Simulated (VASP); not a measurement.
# BiS7: single point with PBE

The system is BiS7.

```
Bi S
1.0
     3.82016    0.00000    0.00000
     0.00000    3.82016    0.00000
     0.00000    0.00000   11.25576
Bi S
1 7
Direct
  0.00000 0.00000 0.00000
  0.50000 0.50000 0.28613
  0.50000 0.50000 0.71387
  0.50000 0.50000 0.00000
  0.00000 0.00000 0.27554
  0.00000 0.00000 0.72446
  0.00000 0.00000 0.50000
  0.50000 0.50000 0.50000
```

The cell was generated, and may not be a known phase.

- Program: VASP 6.6.1
- Task: single point
- Functional: PBE
- Potentials or basis: VASP PAW PBE potentials, release 64 (Bi_d, S)
- Cutoff: 500 eV
- k mesh: 4 × 4 × 2
- Occupations: gaussian, width 0.1 eV
- Spin: no spin polarisation
- Dipole correction: no
- Further INCAR settings: ALGO = Normal; EDIFF = 1e-06; NBANDS = 38

- Pressure: -0.4 GPa
- Largest force: 0.020 eV/Å
- Band gap on the k mesh: zero (an odd number of electrons rules out a gap without spin polarisation)

Forces in eV/Å, atoms in the order of the input:
```
Bi   0.000  0.000  0.000
S    0.000  0.000  0.020
S    0.000  0.000 -0.020
S    0.000  0.000  0.000
S    0.000  0.000 -0.009
S    0.000  0.000  0.009
S    0.000  0.000  0.000
S    0.000  0.000  0.000
```

Stress tensor (GPa, compression positive):
```
-0.45  0.00  0.00
 0.00 -0.45  0.00
 0.00  0.00 -0.18
```

Levels at points of the mesh, in eV from the Fermi level:
| k point | band 24 | band 25 | band 26 | band 27 | band 28 | band 29 | band 30 | band 31 |
| --- | --- | --- | --- | --- | --- | --- | --- | --- |
| (0.00, 0.00, 0.00) | -3.30 | -3.30 | -0.13 | 0.46 | 0.87 | 0.87 | 1.62 | 1.62 |
| (0.50, 0.00, 0.00) | -2.19 | -1.99 | -1.91 | -1.68 | -1.49 | -1.23 | -1.14 | -1.06 |
| (0.50, 0.50, 0.00) | -2.08 | -1.82 | -1.52 | -0.35 | 2.05 | 2.05 | 2.50 | 2.50 |
| (0.00, 0.00, 0.50) | -3.24 | -1.93 | -0.71 | 0.22 | 0.88 | 0.88 | 1.61 | 1.61 |
| (0.50, 0.00, 0.50) | -2.08 | -2.03 | -1.97 | -1.45 | -1.27 | -1.05 | -0.90 | -0.77 |
| (0.50, 0.50, 0.50) | -2.97 | -2.89 | -0.48 | 1.51 | 2.01 | 2.04 | 2.04 | 2.25 |

Wall time 100 s on 1 thread of Intel(R) Xeon(R) Processor (Emerald Rapids) (shared host), peak memory 0.26 GiB.

Caveat: the k points lie up to 0.41 Å⁻¹ apart, too coarse for converged energies and pressures of a metal; spin-orbit coupling is left out, which moves the levels of the heavy elements; an odd number of electrons without spin polarisation forces a metal; a magnetic or distorted state may lie lower.
